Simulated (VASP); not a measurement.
# CrO2 (P4_2/mnm) in VASP: single point with PBE

Aim: the single point of CrO2 with PBE.

Everything below comes from runs of VASP 6.6.1. Logs are shortened: lines on timing, memory, paths and dates and some standing lists are left out, and cuts for length are marked.

### Step 1. The cell of the first run

Symmetry: P4_2/mnm, No. 136, tetragonal system. The conventional cell has a = 4.444 Å, b = 4.444 Å, c = 2.922 Å, α = 90.00°, β = 90.00°, γ = 90.00°. Cr (site symmetry mmm) has 6 O at 1.91 Å within 2.5 Å. O (site symmetry m2m) has 3 Cr at 1.91 Å and 1 O at 2.47 Å within 2.5 Å.

### Step 2. Single point, PBE, collinear spin, ferromagnetic start

The input, INCAR:

```
SYSTEM = CrO2
PREC = Accurate ; ENCUT = 700
EDIFF = 1E-6 ; ISMEAR = 0
SIGMA = 0.05 ; LREAL = .False.
LASPH = .True. ; NELM = 200
ALGO = Normal ; ISIF = 2
LWAVE = .False. ; LCHARG = .False.
ISPIN = 2 ; MAGMOM = 2 2 0 0 0 0
LORBIT = 11 ; LMAXMIX = 4
GGA = PE ; NBANDS = 39
GGA_COMPAT = .False.
```

The input, KPOINTS:

```
regular mesh
0
Gamma
  6 6 10
  0 0 0
```

The input, POSCAR:

```
CrO2
1.0
    4.4439090247      0.0000000000      0.0000000000
    0.0000000000      4.4439090247      0.0000000000
    0.0000000000      0.0000000000      2.9217460397
Cr O
2 4
Direct
    0.0000000000      0.0000000000      0.0000000000
    0.5000000000      0.5000000000      0.5000000000
    0.3036626117      0.3036626117      0.0000000000
    0.1963373883      0.8036626117      0.5000000000
    0.6963373883      0.6963373883      0.0000000000
    0.8036626117      0.1963373883      0.5000000000
```

Potentials or basis: VASP PAW PBE potentials, release 64 (Cr_sv, O).

Started as:

```
$ cat potpaw_PBE.64/Cr_sv/POTCAR potpaw_PBE.64/O/POTCAR > POTCAR
$ mpirun -np 1 vasp_std > vasp.out
```

OUTCAR:

```text
SYSTEM = CrO2
   PREC = Accurate
   ENCUT = 700
   EDIFF = 1E-6
   ISMEAR = 0
   LREAL = .False.
   LASPH = .True.
   NELM = 200
   ISIF = 2
   ISPIN = 2
   LORBIT = 11
   GGA = PE

 ion  position               nearest neighbor table
   1  0.000  0.000  0.000-   3 1.91   5 1.91   4 1.91   6 1.91   4 1.91   6 1.91
   2  0.500  0.500  0.500-   4 1.91   6 1.91   5 1.91   3 1.91   3 1.91   5 1.91
   3  0.304  0.304  0.000-   1 1.91   2 1.91   2 1.91
   4  0.196  0.804  0.500-   2 1.91   1 1.91   1 1.91
   5  0.696  0.696  0.000-   1 1.91   2 1.91   2 1.91
   6  0.804  0.196  0.500-   2 1.91   1 1.91   1 1.91

  LATTYP: Found a simple tetragonal cell.
 ALAT       =     4.4439090247
 C/A-ratio  =     0.6574720642

  Lattice vectors:

 A1 = (   4.4439090247,   0.0000000000,   0.0000000000)
 A2 = (   0.0000000000,   4.4439090247,   0.0000000000)
 A3 = (   0.0000000000,   0.0000000000,   2.9217460397)

Analysis of symmetry for initial positions (statically):
=====================================================================
 Subroutine PRICEL returns:
 Original cell was already a primitive cell.

 Routine SETGRP: Setting up the symmetry group for a
 simple tetragonal supercell.

 Subroutine GETGRP returns: Found 16 space group operations
 (whereof  8 operations were pure point group operations)
 out of a pool of 16 trial point group operations.

The static configuration has the point symmetry D_2h.
 The point group associated with its full space group is D_4h.

Analysis of symmetry for dynamics (positions and initial velocities):
=====================================================================
 Subroutine PRICEL returns:
 Original cell was already a primitive cell.

 Routine SETGRP: Setting up the symmetry group for a
 simple tetragonal supercell.

 Subroutine GETGRP returns: Found 16 space group operations
 (whereof  8 operations were pure point group operations)
 out of a pool of 16 trial point group operations.

The dynamic configuration has the point symmetry D_2h.
 The point group associated with its full space group is D_4h.

Analysis of structural, dynamic, and magnetic symmetry:
=====================================================================
 Subroutine PRICEL returns:
 Original cell was already a primitive cell.

 Routine SETGRP: Setting up the symmetry group for a
 simple tetragonal supercell.

 Subroutine GETGRP returns: Found 16 space group operations
 (whereof  8 operations were pure point group operations)
 out of a pool of 16 trial point group operations.

The overall configuration has the point symmetry D_2h.
 The point group associated with its full space group is D_4h.

 Subroutine INISYM returns: Found 16 space group operations
 (whereof  8 operations are pure point group operations),
 and found     1 'primitive' translations

----------------------------------------------------------------------------------------

                                     Primitive cell

  volume of cell :      57.6996

  direct lattice vectors                    reciprocal lattice vectors
     4.443909025  0.000000000  0.000000000     0.225027109  0.000000000  0.000000000
     0.000000000  4.443909025  0.000000000     0.000000000  0.225027109  0.000000000
     0.000000000  0.000000000  2.921746040     0.000000000  0.000000000  0.342261095

  length of vectors
     4.443909025  4.443909025  2.921746040     0.225027109  0.225027109  0.342261095

  position of ions in fractional coordinates (direct lattice)
     0.000000000  0.000000000  0.000000000
     0.500000000  0.500000000  0.500000000
     0.303662612  0.303662612  0.000000000
     0.196337388  0.803662612  0.500000000
     0.696337388  0.696337388  0.000000000
     0.803662612  0.196337388  0.500000000

  ion indices of the primitive-cell ions
   primitive index   ion index
                 1           1
                 2           2
                 3           3
                 4           4
                 5           5
                 6           6

----------------------------------------------------------------------------------------

 KPOINTS: regular mesh

Automatic generation of k-mesh.
 Grid dimensions read from file:
[... 47 lines left out ...]
   k-points           NKPTS =     60   k-points in BZ     NKDIM =     60   number of bands    NBANDS=     39
   number of dos      NEDOS =    301   number of ions     NIONS =      6
   total plane-waves  NPLWV =  44800
   dimension x,y,z NGX =    40 NGY =   40 NGZ =   28
   dimension x,y,z NGXF=    80 NGYF=   80 NGZF=   56
   ions per type =               2   4
   NGX,Y,Z   is equivalent  to a cutoff of  14.96, 14.96, 15.93 a.u.
   NGXF,Y,Z  is equivalent  to a cutoff of  29.93, 29.93, 31.86 a.u.
 SYSTEM =  CrO2
   PREC   = accura    normal or accurate (medium, high low for compatibility)
   ISTART =      0    job   : 0-new  1-cont  2-samecut
   ICHARG =      2    charge: 1-file 2-atom 10-const
   ISPIN  =      2    spin polarized calculation?
   LNONCOLLINEAR =      F non collinear calculations
   LSORBIT =      F    spin-orbit coupling
   LASPH  =      T    aspherical Exc in radial PAW
   ENCUT  =  700.0 eV  51.45 Ry    7.17 a.u.   9.59  9.59  6.30*2*pi/ulx,y,z
   NELM   =    200;   NELMIN=  2; NELMDL= -5     # of ELM steps
   EDIFF  = 0.1E-05   stopping-criterion for ELM
   LREAL  =      F    real-space projection
   EDIFFG = 0.1E-04   stopping-criterion for IOM
   NSW    =      0    number of steps for IOM
   IBRION =     -1    ionic relax: 0-MD 1-quasi-New 2-CG
   NFREE  =      0    steps in history (QN), initial steepest desc. (CG)
   ISIF   =      2    stress and relaxation
   ISYM   =      2    0-nonsym 1-usesym 2-fastsym
   POTIM  = 0.5000    time-step for ionic-motion
   TEBEG  =    0.0;   TEEND  =   0.0 temperature during run
   PSTRESS=    0.0 pullay stress
   NELECT =      52.0000    total number of electrons
   NUPDOWN=      -1.0000    fix difference up-down
   EMIN   =  10.00;   EMAX   =-10.00  energy-range for DOS
   EFERMI =   0.00;   METHOD = LEGACY
   ISMEAR =     0;   SIGMA  =   0.05  broadening in eV -4-tet -1-fermi 0-gaus
   EFERMI_NEDOS =   21; number of points for ismear=-14 and -15
   IALGO  =     38    algorithm
   IMIX   =      4    mixing-type and parameters
     AMIX     =   0.40;   BMIX     =  1.00
     AMIX_MAG =   1.60;   BMIX_MAG =  1.00
  volume/ion in A,a.u.               =       9.62        64.90
  Fermi-wavevector in a.u.,A,eV,Ry     =   1.581315  2.988252 34.022139  2.500557
  Thomas-Fermi vector in A             =   2.681409
   LORBIT       =     11    0 simple, 1 ext, 2 COOP (PROOUT), +10 PAW based schemes
   GGA     = PE    functional components
   LHFCALC =     F    Hartree Fock is set to
   AEXX    =    0.0000 exact exchange contribution
   IVDW    =     0    specifies the selected vdW correction
   LEPSILON=     F    determine dielectric tensor
   LRPA    =     F    only Hartree local field effects (RPA)
 spin polarized calculation
 Gauss-broadening in eV      SIGMA  =   0.05
  energy-cutoff  :      700.00
  volume of cell :       57.70
 maximum number of plane-waves:      2464
 NGX is ok and might be reduce to    40

 number of electron      51.9999977 magnetization       4.0000298

 Free energy of the ion-electron system (eV)
  ---------------------------------------------------
  ext. energy  EPLUGINS =         0.00000000
  ---------------------------------------------------
  free energy    TOTEN  =       -50.74867986 eV

  energy without entropy =      -50.74769943  energy(sigma->0) =      -50.74818964

 E-fermi :   6.7472     XC(G=0): -11.8607

 val. band max:        6.7367351260   @ k =   0.0000   0.0000   0.5000
 cond. band min:       6.7527089328   @ k =   0.5000   0.5000   0.4000
 fundamental gap:      0.0159738068
 Fermi energy:         6.7472265416

 spin component 1

 k-point     1 :       0.0000    0.0000    0.0000
  band No.  band energies     occupation
      1     -66.7222      1.00000
      2     -66.7170      1.00000
      3     -38.0923      1.00000
      4     -38.0923      1.00000
      5     -37.9739      1.00000
      6     -37.9739      1.00000
[... 973 lines left out ...]
     37      20.2777      0.00000
     38      20.2777      0.00000

 [... further k-points ...]

 spin component 2

 k-point     1 :       0.0000    0.0000    0.0000
  band No.  band energies     occupation
      1     -64.4615      1.00000
      2     -64.4555      1.00000
      3     -36.0772      1.00000
      4     -36.0772      1.00000
      5     -35.7244      1.00000
      6     -35.7244      1.00000
[... 973 lines left out ...]
     37      20.7772      0.00000
     38      20.7772      0.00000

 [... further k-points ...]

 [bands above 38 left out]

------------------------ aborting loop because EDIFF is reached ----------------------------------------

  FORCE on cell =-STRESS in cart. coord.  units (eV):
  Direction    XX          YY          ZZ          XY          YZ          ZX
  --------------------------------------------------------------------------------------
  -------------------------------------------------------------------------------------
  Total       -0.3266114     -0.3266114     -0.3077294      0.0000000      0.0000000      0.0000000
  in kB       -9.0692020     -9.0692020     -8.5448956      0.0000000      0.0000000      0.0000000
  external PRESSURE =      -8.8944332 kB  Pullay stress =       0.0000000 kB

 VOLUME and BASIS-vectors are now :
 -----------------------------------------------------------------------------
  energy-cutoff  :      700.00
  volume of cell :       57.70
      direct lattice vectors                 reciprocal lattice vectors
     4.443909025  0.000000000  0.000000000     0.225027109  0.000000000  0.000000000
     0.000000000  4.443909025  0.000000000     0.000000000  0.225027109  0.000000000
     0.000000000  0.000000000  2.921746040     0.000000000  0.000000000  0.342261095

 POSITION                                       TOTAL-FORCE (eV/Angst)
 -----------------------------------------------------------------------------------
      0.00000      0.00000      0.00000         0.000000     -0.000000     -0.000000
      2.22195      2.22195      1.46087         0.000000     -0.000000     -0.000000
      1.34945      1.34945      0.00000        -0.003195     -0.003195      0.000000
      0.87251      3.57140      1.46087         0.003195     -0.003195     -0.000000
      3.09446      3.09446      0.00000         0.003195      0.003195     -0.000000
      3.57140      0.87251      1.46087        -0.003195      0.003195     -0.000000
 -----------------------------------------------------------------------------------
    total drift:                                0.000000     -0.000000     -0.000000

  FREE ENERGIE OF THE ION-ELECTRON SYSTEM (eV)
  ---------------------------------------------------
  free  energy   TOTEN  =       -50.7486798605 eV

  energy  without entropy=      -50.7476994266  energy(sigma->0) =      -50.74818964

 total charge

# of ion       s       p       d       tot
------------------------------------------
    1        2.152   6.050   3.360  11.562
    2        2.152   6.050   3.360  11.562
    3        1.567   3.465   0.000   5.032
    4        1.567   3.465   0.000   5.032
    5        1.567   3.465   0.000   5.032
    6        1.567   3.465   0.000   5.032
--------------------------------------------------
tot         10.574  25.961   6.720  43.255

 magnetization (x)

# of ion       s       p       d       tot
------------------------------------------
    1        0.012   0.012   1.930   1.954
    2        0.012   0.012   1.930   1.954
    3       -0.003  -0.074   0.000  -0.077
    4       -0.003  -0.074   0.000  -0.077
    5       -0.003  -0.074   0.000  -0.077
    6       -0.003  -0.074   0.000  -0.077
--------------------------------------------------
tot          0.014  -0.271   3.859   3.602
```

Wall time 4.8 min (1 thread of Intel Xeon 6975P-C (Granite Rapids), shared host); peak memory 0.43 GiB.

What came out:

```
Free energy                                           : -50.7487 eV
Pressure                                              : -0.9 GPa
Largest force                                         : 0.005 eV/Å
Band gap on the k mesh                                : zero (filled and empty bands overlap)
Net moment                                            : 4.00 μB per cell
Site moments                                          : Cr +1.95; O -0.08 μB
Valence electrons inside the program's atomic spheres : Cr 11.56; O 5.03
```

Forces in eV/Å, atoms in the order of the input:
```
Cr   0.000  0.000  0.000
Cr   0.000  0.000  0.000
O   -0.003 -0.003  0.000
O    0.003 -0.003  0.000
O    0.003  0.003  0.000
O   -0.003  0.003  0.000
```

Caveat: semilocal functionals often make such compounds metallic where correlation or magnetic order opens a gap, which also shifts bond lengths; the run started ferromagnetic, and an antiferromagnetic order may lie lower in energy.
